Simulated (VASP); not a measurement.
# RbAgGe (Amm2) in VASP: single point with HSE06

Aim: the single point of RbAgGe with HSE06.

All numbers are computed with VASP 6.6.1; they aren't measurements. Logs are shortened: lines on timing, memory, paths and dates and some standing lists are left out, and cuts for length are marked.

## Step 1: The cell of the first run

The typed cell holds 9 atoms: a = 7.810 Å, b = 7.810 Å, c = 4.617 Å, α = 90.00°, β = 90.00°, γ = 60.00°.

## Step 2: Single point, HSE06

File POSCAR:

```
RbAgGe
1.0
    3.9048730000      6.7634320000      0.0000000000
   -3.9048730000      6.7634320000      0.0000000000
    0.0000000000      0.0000000000      4.6171250000
Ag Rb Ge
3 3 3
Direct
    0.3333000000      0.3334000000      0.5000000000
    0.6667000000      0.6666000000      0.5000000000
    0.0000000000      0.0000000000      0.0000000000
    0.5845000000      0.4155000000      0.0000000000
    0.4155000000      0.0000000000      0.0000000000
    0.0000000000      0.5845000000      0.0000000000
    0.2471000000      0.7529000000      0.5000000000
    0.7529000000      0.0000000000      0.5000000000
    0.0000000000      0.2471000000      0.5000000000
```

File INCAR.step1:

```
  PREC = Accurate
  ENCUT = 520
  EDIFF = 1E-5
  ISMEAR = 0
  SIGMA = 0.0314
  LREAL = F
  LASPH = T
  NELM = 100
  ALGO = Normal
  ISIF = 2
  LWAVE = T
  NBANDS = 61
  GGA = PE
  KPAR = 2
```

File INCAR.step2:

```
  PREC = Accurate
  ENCUT = 520
  EDIFF = 1E-6
  ISMEAR = 0
  SIGMA = 0.0314
  LREAL = F
  LASPH = T
  NELM = 100
  ALGO = Normal
  ISIF = 2
  LWAVE = F
  LCHARG = T
  GGA = PE
  LHFCALC = T
  HFSCREEN = 0.2079
  PRECFOCK = Fast
  LVHAR = T
  NBANDS = 61
  ISTART = 1
  KPAR = 2
```

File KPOINTS:

```
Automatic mesh
0
Gamma
  2 2 2
```

Potentials or basis: VASP PAW PBE potentials, release 64 (Ag, Rb_sv, Ge_d).

Run with:

```console
$ cat potpaw_PBE.64/Ag/POTCAR potpaw_PBE.64/Rb_sv/POTCAR potpaw_PBE.64/Ge_d/POTCAR > POTCAR
$ cp INCAR.step1 INCAR
$ mpirun -np 2 vasp_std > vasp.out
$ cp INCAR.step2 INCAR
$ mpirun -np 2 vasp_std > vasp.out
```

OUTCAR:

```text
PREC = Accurate
   ENCUT = 520
   EDIFF = 1E-6
   ISMEAR = 0
   LREAL = F
   LASPH = T
   NELM = 100
   ISIF = 2
   GGA = PE
   LHFCALC = T
   HFSCREEN = 0.2079
   PRECFOCK = Fast
   ISTART = 1

 ion  position               nearest neighbor table
   1  0.333  0.333  0.500-   7 3.00   9 3.00   8 3.00   6 3.29   6 3.29   4 3.29   4 3.29   5 3.29
                             5 3.29
   2  0.667  0.667  0.500-   9 3.00   7 3.00   8 3.00   4 3.29   4 3.29   6 3.29   6 3.29   5 3.29
                             5 3.29
   3  0.000  0.000  0.000-   8 3.01   9 3.01   8 3.01   9 3.01   7 3.01   7 3.01   5 3.24   6 3.24
                             4 3.24   6 4.56   5 4.56   4 4.56
   4  0.584  0.416  0.000-   3 3.24   2 3.29   2 3.29   1 3.29   1 3.29   7 3.50   7 3.50   9 3.65
                             8 3.65   8 3.65   9 3.65   5 4.07   6 4.07   5 4.07   6 4.07   3 4.56
   5  0.416  0.000  0.000-   3 3.24   1 3.29   1 3.29   2 3.29   2 3.29   8 3.50   8 3.50   7 3.65
                             7 3.65   9 3.65   9 3.65   4 4.07   4 4.07   6 4.07   6 4.07   3 4.56
   6  0.000  0.584  0.000-   3 3.24   1 3.29   1 3.29   2 3.29   2 3.29   9 3.50   9 3.50   7 3.65
                             7 3.65   8 3.65   8 3.65   4 4.07   4 4.07   5 4.07   5 4.07   3 4.56
   7  0.247  0.753  0.500-   1 3.00   2 3.00   3 3.01   3 3.01   4 3.50   4 3.50   5 3.65   6 3.65
                             5 3.65   6 3.65
   8  0.753  0.000  0.500-   2 3.00   1 3.00   3 3.01   3 3.01   5 3.50   5 3.50   4 3.65   4 3.65
                             6 3.65   6 3.65
   9  0.000  0.247  0.500-   2 3.00   1 3.00   3 3.01   3 3.01   6 3.50   6 3.50   4 3.65   4 3.65
                             5 3.65   5 3.65

  LATTYP: Found a hexagonal cell.
 ALAT       =     7.8097404288
 C/A-ratio  =     0.5912008270

  Lattice vectors:

 A1 = (   3.9048730000,  -6.7634320000,   0.0000000000)
 A2 = (   3.9048730000,   6.7634320000,   0.0000000000)
 A3 = (   0.0000000000,   0.0000000000,   4.6171250000)

Analysis of symmetry for initial positions (statically):
=====================================================================
 Subroutine PRICEL returns:
 Original cell was already a primitive cell.

 Routine SETGRP: Setting up the symmetry group for a
 hexagonal supercell.

 Subroutine GETGRP returns: Found  4 space group operations
 (whereof  4 operations were pure point group operations)
 out of a pool of 24 trial point group operations.

The static configuration has the point symmetry C_2v.

Analysis of symmetry for dynamics (positions and initial velocities):
=====================================================================
 Subroutine PRICEL returns:
 Original cell was already a primitive cell.

 Routine SETGRP: Setting up the symmetry group for a
 hexagonal supercell.

 Subroutine GETGRP returns: Found  4 space group operations
 (whereof  4 operations were pure point group operations)
 out of a pool of 24 trial point group operations.

The dynamic configuration has the point symmetry C_2v.

 Subroutine INISYM returns: Found  4 space group operations
 (whereof  4 operations are pure point group operations),
 and found     1 'primitive' translations

----------------------------------------------------------------------------------------

                                     Primitive cell

  volume of cell :     243.8797

  direct lattice vectors                    reciprocal lattice vectors
     3.904873000  6.763432000  0.000000000     0.128045137  0.073926965  0.000000000
    -3.904873000  6.763432000  0.000000000    -0.128045137  0.073926965  0.000000000
     0.000000000  0.000000000  4.617125000     0.000000000  0.000000000  0.216584996

  length of vectors
     7.809740429  7.809740429  4.617125000     0.147853824  0.147853824  0.216584996

  position of ions in fractional coordinates (direct lattice)
     0.333300000  0.333400000  0.500000000
     0.666700000  0.666600000  0.500000000
     0.000000000  0.000000000  0.000000000
     0.584500000  0.415500000  0.000000000
     0.415500000  0.000000000  0.000000000
     0.000000000  0.584500000  0.000000000
     0.247100000  0.752900000  0.500000000
     0.752900000  0.000000000  0.500000000
     0.000000000  0.247100000  0.500000000

  ion indices of the primitive-cell ions
   primitive index   ion index
                 1           1
                 2           2
                 3           3
                 4           4
                 5           5
                 6           6
                 7           7
                 8           8
                 9           9

----------------------------------------------------------------------------------------

 KPOINTS: Automatic mesh

Automatic generation of k-mesh.
 Grid dimensions read from file:
 generate k-points for:    2    2    2

 Generating k-lattice:

  Cartesian coordinates                     Fractional coordinates (reciprocal lattice)
     0.064022569  0.036963482  0.000000000     0.500000000  0.000000000  0.000000000
    -0.064022569  0.036963482  0.000000000     0.000000000  0.500000000  0.000000000
     0.000000000  0.000000000  0.108292498     0.000000000  0.000000000  0.500000000

  Length of vectors
     0.073926912  0.073926912  0.108292498

  Shift w.r.t. Gamma in fractional coordinates (k-lattice)
     0.000000000  0.000000000  0.000000000

 Subroutine IBZKPT returns following result:
 ===========================================

 Found      6 irreducible k-points:

 Following reciprocal coordinates:
            Coordinates               Weight
  0.000000  0.000000  0.000000      1.000000
  0.500000 -0.000000  0.000000      2.000000
 -0.000000  0.500000  0.000000      1.000000
  0.000000  0.000000  0.500000      1.000000
  0.500000 -0.000000  0.500000      2.000000
 -0.000000  0.500000  0.500000      1.000000
   k-points           NKPTS =      6   k-points in BZ     NKDIM =      8   number of bands    NBANDS=     61
   number of dos      NEDOS =    301   number of ions     NIONS =      9
   total plane-waves  NPLWV = 129600
   dimension x,y,z NGX =    60 NGY =   60 NGZ =   36
   dimension x,y,z NGXF=   120 NGYF=  120 NGZF=   72
   ions per type =               3   3   3
   NGX,Y,Z   is equivalent  to a cutoff of  12.77, 12.77, 12.96 a.u.
   NGXF,Y,Z  is equivalent  to a cutoff of  25.54, 25.54, 25.92 a.u.
 SYSTEM =  unknown system
   PREC   = accura    normal or accurate (medium, high low for compatibility)
   ISTART =      1    job   : 0-new  1-cont  2-samecut
   ICHARG =      0    charge: 1-file 2-atom 10-const
   ISPIN  =      1    spin polarized calculation?
   LNONCOLLINEAR =      F non collinear calculations
   LSORBIT =      F    spin-orbit coupling
   LASPH  =      T    aspherical Exc in radial PAW
   ENCUT  =  520.0 eV  38.22 Ry    6.18 a.u.  14.52 14.52  8.58*2*pi/ulx,y,z
   NELM   =    100;   NELMIN=  2; NELMDL=  0     # of ELM steps
   EDIFF  = 0.1E-05   stopping-criterion for ELM
   LREAL  =      F    real-space projection
   EDIFFG = 0.1E-04   stopping-criterion for IOM
   NSW    =      0    number of steps for IOM
   IBRION =     -1    ionic relax: 0-MD 1-quasi-New 2-CG
   NFREE  =      0    steps in history (QN), initial steepest desc. (CG)
   ISIF   =      2    stress and relaxation
   ISYM   =      3    0-nonsym 1-usesym 2-fastsym
   POTIM  = 0.5000    time-step for ionic-motion
   TEBEG  =    0.0;   TEEND  =   0.0 temperature during run
   PSTRESS=    0.0 pullay stress
   NELECT =     102.0000    total number of electrons
   NUPDOWN=      -1.0000    fix difference up-down
   EMIN   =  10.00;   EMAX   =-10.00  energy-range for DOS
   EFERMI =   0.00;   METHOD = LEGACY
   ISMEAR =     0;   SIGMA  =   0.03  broadening in eV -4-tet -1-fermi 0-gaus
   EFERMI_NEDOS =   21; number of points for ismear=-14 and -15
   IALGO  =     38    algorithm
   IMIX   =      1    mixing-type and parameters
     AMIX     =   0.40;   BMIX     =  1.00
     AMIX_MAG =   1.60;   BMIX_MAG =  1.00
  volume/ion in A,a.u.               =      27.10       182.86
  Fermi-wavevector in a.u.,A,eV,Ry     =   1.224286  2.313566 20.393460  1.498877
  Thomas-Fermi vector in A             =   2.359366
   LORBIT       =      0    0 simple, 1 ext, 2 COOP (PROOUT), +10 PAW based schemes
   GGA     = PE    functional components
   LHFCALC =     T    Hartree Fock is set to
   PRECFOCK=fast      Normal, Fast or Accurate (Low or Medium for compatibility)
   ENCUT4O =  -1.0   cutoff for four orbital integrals eV
   NKREDX  =     1    reduce k-point grid by
   NKREDY  =     1    reduce k-point grid by
   NKREDZ  =     1    reduce k-point grid by
   AEXX    =    0.2500 exact exchange contribution
   HFSCREEN=    0.2079 screening length (either q_TF or 0.3 A-1)
   HFSCREENC=   0.2079 screening length for correlation (either q_TF or 0.3 A-1)
   ENCUTFOCK=  -1.0 apply spherical cutoff to Coloumb kernel
   IVDW    =     0    specifies the selected vdW correction
   LEPSILON=     F    determine dielectric tensor
   LRPA    =     F    only Hartree local field effects (RPA)
 non-spin polarized calculation
 Gauss-broadening in eV      SIGMA  =   0.03
  energy-cutoff  :      520.00
  volume of cell :      243.88
 maximum number of plane-waves:      6618
 NGX is ok and might be reduce to    60

 number of electron     101.9999999 magnetization

 Free energy of the ion-electron system (eV)
  ---------------------------------------------------
  ext. energy  EPLUGINS =         0.00000000
  ---------------------------------------------------
  free energy    TOTEN  =       -25.24630244 eV

  energy without entropy =      -25.24630244  energy(sigma->0) =      -25.24630244

 E-fermi :   3.2854     XC(G=0):  -7.8441

 val. band max:        3.0925918346   @ k =   0.0000   0.0000   0.0000
 cond. band min:       4.1322302557   @ k =  -0.0000   0.5000   0.0000
 fundamental gap:      1.0396384210
 Fermi energy:         3.2853947665

 k-point     1 :       0.0000    0.0000    0.0000
  band No.  band energies     occupation
      1     -26.1808      2.00000
      2     -26.1380      2.00000
      3     -26.1380      2.00000
      4     -24.2478      2.00000
      5     -24.2419      2.00000
      6     -24.2418      2.00000
[... 373 lines left out ...]
     60       8.7852      0.00000
     61       8.9822      0.00000

------------------------ aborting loop because EDIFF is reached ----------------------------------------

  FORCE on cell =-STRESS in cart. coord.  units (eV):
  Direction    XX          YY          ZZ          XY          YZ          ZX
  --------------------------------------------------------------------------------------
  -------------------------------------------------------------------------------------
  Total       -1.8185464     -1.8169030      2.5967740      0.0014203      0.0000000      0.0000000
  in kB      -11.9470121    -11.9362155     17.0596088      0.0093304      0.0000000      0.0000000
  external PRESSURE =      -2.2745396 kB  Pullay stress =       0.0000000 kB

 VOLUME and BASIS-vectors are now :
 -----------------------------------------------------------------------------
  energy-cutoff  :      520.00
  volume of cell :      243.88
      direct lattice vectors                 reciprocal lattice vectors
     3.904873000  6.763432000  0.000000000     0.128045137  0.073926965  0.000000000
    -3.904873000  6.763432000  0.000000000    -0.128045137  0.073926965  0.000000000
     0.000000000  0.000000000  4.617125000     0.000000000  0.000000000  0.216584996

 POSITION                                       TOTAL-FORCE (eV/Angst)
 -----------------------------------------------------------------------------------
     -0.00039      4.50918      2.30856         0.000448     -0.000293      0.000000
      0.00039      9.01768      2.30856        -0.000478      0.000241      0.000000
      0.00000      0.00000      0.00000        -0.000011     -0.000019      0.000000
      0.65992      6.76343      0.00000        -0.000170     -0.000223      0.000000
      1.62247      2.81021      0.00000         0.000262      0.000454      0.000000
     -2.28240      3.95323      0.00000        -0.000108     -0.000258      0.000000
     -1.97508      6.76343      2.30856        -1.591350     -0.000064      0.000000
      2.93998      5.09219      2.30856         0.795787      1.378342      0.000000
     -0.96489      1.67124      2.30856         0.795619     -1.378180      0.000000
 -----------------------------------------------------------------------------------
    total drift:                               -0.000024      0.000009     -0.000013

  FREE ENERGIE OF THE ION-ELECTRON SYSTEM (eV)
  ---------------------------------------------------
  free  energy   TOTEN  =       -25.2463024407 eV

  energy  without entropy=      -25.2463024407  energy(sigma->0) =      -25.24630244
```

It took 20 min on 2 MPI ranks of Intel Xeon Platinum 8488C (Sapphire Rapids), shared host; peak memory 0.58 GiB.

What came out:

* Free energy: -25.2463 eV
* Pressure: -0.2 GPa
* Largest force: 1.592 eV/Å
* Band gap on the k mesh: zero (bands 51 and 52 overlap by 1.77 eV)

Forces on the atoms (eV/Å):
```
Ag   0.000  0.000  0.000
Ag   0.000  0.000  0.000
Ag   0.000  0.000  0.000
Rb   0.000  0.000  0.000
Rb   0.000  0.000  0.000
Rb   0.000  0.000  0.000
Ge  -1.591  0.000  0.000
Ge   0.796  1.378  0.000
Ge   0.796 -1.378  0.000
```

Caveat: the k points lie up to 0.68 Å⁻¹ apart, too coarse for converged energies and pressures of a metal; the PAW data sets were made with another functional, which shifts forces and pressure a little.

The gap in the log of VASP goes by the Fermi energy; the results here count the filled bands.